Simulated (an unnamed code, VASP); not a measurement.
**Au: VASP beside the unnamed code**

INCAR

```
  ALGO = Fast
  EDIFF = 1E-7
  ENCUT = 520
  GGA = PS
  ISIF = 2
  ISMEAR = 0
  LASPH = T
  LCHARG = F
  LREAL = F
  LWAVE = F
  NBANDS = 18
  NELM = 80
  PREC = Accurate
  SIGMA = 0.15
```

File KPOINTS:

```
k-points
0
Gamma
  22 22 12
```

The input POSCAR:

```
Au
1.0
    1.3885429198     -2.5147010887      0.0000000000
    1.3885429198      2.5147010887      0.0000000000
    0.0000000000      0.0000000000      5.0549454020
Au
2
Direct
    0.6653279700      0.3346720300      0.2500000000
    0.3346720300      0.6653279700      0.7500000000
```

Input for the unnamed code:

```yaml
crystal:
  lattice:
    - [1.3885429198, -2.5147010887, 0.0]
    - [1.3885429198, 2.5147010887, 0.0]
    - [0.0, 0.0, 5.054945402]
  atoms:
    - { symbol: Au, position: [0.66532797, 0.33467203, 0.25] }
    - { symbol: Au, position: [0.33467203, 0.66532797, 0.75] }
basis:
  ecutwfc: 420
kpoints:
  mp_grid: { grid: [22, 22, 12] }
hamiltonian:
  xc: pbesol
scf:
  occupations: { method: gaussian, width: 0.15 }
output:
  forces: true
  stress: true
  eigenvalues: true
```

Alike in both runs: task single point; functional PBEsol; k mesh 22 × 22 × 12; occupations gaussian, width 0.15 eV; no spin polarisation.

|  | VASP | unnamed code |
| --- | --- | --- |
| version | VASP 6.6.1 | unnamed code |
| potentials or method | VASP PAW PBE potentials, release 64 (Au) | scalar-relativistic, plane waves, PAW |
| plane-wave cutoff (eV) | 520 | 420 |
| valence electrons in the cell | 22 | 38 |

```csv
,VASP,unnamed code,unnamed code less VASP
gap on the k mesh at the Fermi level (eV),none,none,-
pressure (GPa),-4.5,-4.3,+0.25
"traceless stress, the component that is largest in VASP (GPa)",4.00,4.02,+0.023
```

VASP's potentials were made for PBE, not for PBEsol. A gap of «none» marks a metal or a gap that the smearing closes. VASP's potentials hold 22 valence electrons a cell and the unnamed code's 38, so a difference there can come from the potentials and not from the codes.

Spin-orbit coupling is off throughout.

How long it took:

- unnamed code: 15 s of wall time on 1 thread of an Intel Xeon 6975P-C (Granite Rapids), started by `dft run input.yaml --threads 1 --pin off --max-ram 2560MiB --backend cpu --events-out ev --progress --plain --runs-dir out`.

Each time is that of a single run on a shared host, so it is rough. A time includes anything else that the run computed. The unnamed code was a development build.
